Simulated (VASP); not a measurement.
A run of VASP 6.6.1 is set up as follows.

Contents of INCAR:

```
SYSTEM = CdTeH2
PREC     = Accurate       ! precision mode
ENCUT    = 400            ! plane-wave cutoff, eV
EDIFF    = 1E-6           ! SCF threshold, eV
ISMEAR   = 0              ! smearing method
SIGMA    = 0.05           ! smearing width, eV
LREAL    = .False.        ! projectors in reciprocal space
LASPH    = .True.         ! aspherical terms in the spheres
NELM     = 120            ! most SCF steps
ALGO     = Normal         ! electronic algorithm
ISIF     = 2              ! what is computed and relaxed
LWAVE    = .False.        ! write WAVECAR
LCHARG   = .False.        ! write CHGCAR
LDIPOL   = .True.       
IDIPOL   = 3            
DIPOL    = 0.5 0.5 0.249
GGA      = PE             ! functional
IVDW     = 12             ! dispersion correction
NBANDS   = 18             ! bands
GGA_COMPAT= .False.      
NELMDL   = -8
```

Contents of KPOINTS:

```
regular mesh
0
Gamma
  6 6 1
  0 0 0
```

File POSCAR:

```
CdTeH2
1.0
    4.6795477151      0.0000000000      0.0000000000
   -2.3397738575      4.0526071995      0.0000000000
    0.0000000000      0.0000000000     18.5299487853
Cd Te H
1 1 2
Direct
    0.3333333333      0.6666666667      0.2444663414
    0.6666666667      0.3333333333      0.2158667596
   -0.0922245808      0.0922245808      0.2687513518
    0.0922245808     -0.0922245808      0.2687513518
```

Potentials or basis: VASP PAW PBE potentials, release 64 (Cd, Te, H).

Run with:

```bash
$ cat potpaw_PBE.64/Cd/POTCAR potpaw_PBE.64/Te/POTCAR potpaw_PBE.64/H/POTCAR > POTCAR
$ mpirun -np 1 vasp_std > vasp.out
```

Task: Predict the largest force.

Result: 2.528 eV/Å.

Task: Predict the dispersion energy per atom.

Result: -0.116 eV.

Task: What does it give for the band gap on the k mesh?

Result: 0.18 eV, indirect (least direct gap 0.95 eV).

Forces on the atoms (eV/Å):
```
Cd   0.169 -0.098 -0.253
Te   0.164 -0.094 -0.360
H    1.833 -1.058  0.249
H   -2.166  1.251  0.363
```

Caveat: spin-orbit coupling is left out, which moves the levels of the heavy elements.

The PBE+D3(BJ) single point behind this (4 atoms in its input) needed 53 s on one MPI rank of AMD EPYC 9R45 (Zen 5). The host was shared, so the time is rough.
